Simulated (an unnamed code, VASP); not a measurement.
Ta: VASP beside the unnamed code

```
Ta
1.0
     4.64152    0.00000    0.00000
    -2.32076    4.01967    0.00000
     0.00000    0.00000   20.73720
Ta
6
Direct
  0.16667 0.33333 0.38578
  0.50000 0.00000 0.43147
  0.83333 0.66667 0.47716
  0.16667 0.33333 0.52284
  0.50000 0.00000 0.56853
  0.83333 0.66667 0.61422
```

Alike in both runs: task single point; functional PBEsol; k mesh 9 × 9 × 1; occupations fermi-dirac, width 0.05 eV; no spin polarisation.

|  | VASP | unnamed code |
| --- | --- | --- |
| version | VASP 6.6.1 | unnamed code |
| potentials or method | VASP PAW PBE potentials, release 64 (Ta_pv), cutoff 520 eV | all-electron LAPW, scalar-relativistic |

The unnamed code gave:

```
rms of the force components (eV/Å) : 0.814
```

Question: Which values does VASP return?

Answer: rms of the force components (eV/Å): 0.816.

VASP's potentials were made for PBE, not for PBEsol. Atom by atom the forces differ by 0.004 eV/Å (rms over components). The unnamed code ran all-electron here, and VASP with PAW potentials.

Spin-orbit coupling is off throughout.

Run times:

|  | VASP | unnamed code |
| --- | --- | --- |
| wall time | not given | 164 s |
| run on | 1 core | 2 threads |
| processor | Intel Xeon Platinum 8259CL (Skylake/Cascade Lake) | Intel Xeon Platinum 8488C (Sapphire Rapids) |
| launch command | `mpirun -np 1 vasp_std > vasp.out` | `dft run input.yaml --threads 2 --pin off --max-ram 4096MiB --backend cpu --events-out ev --progress --plain --runs-dir out` |

Each run was timed once on a shared host, so it is rough. A time includes anything else that the run computed. The unnamed code was a development build.
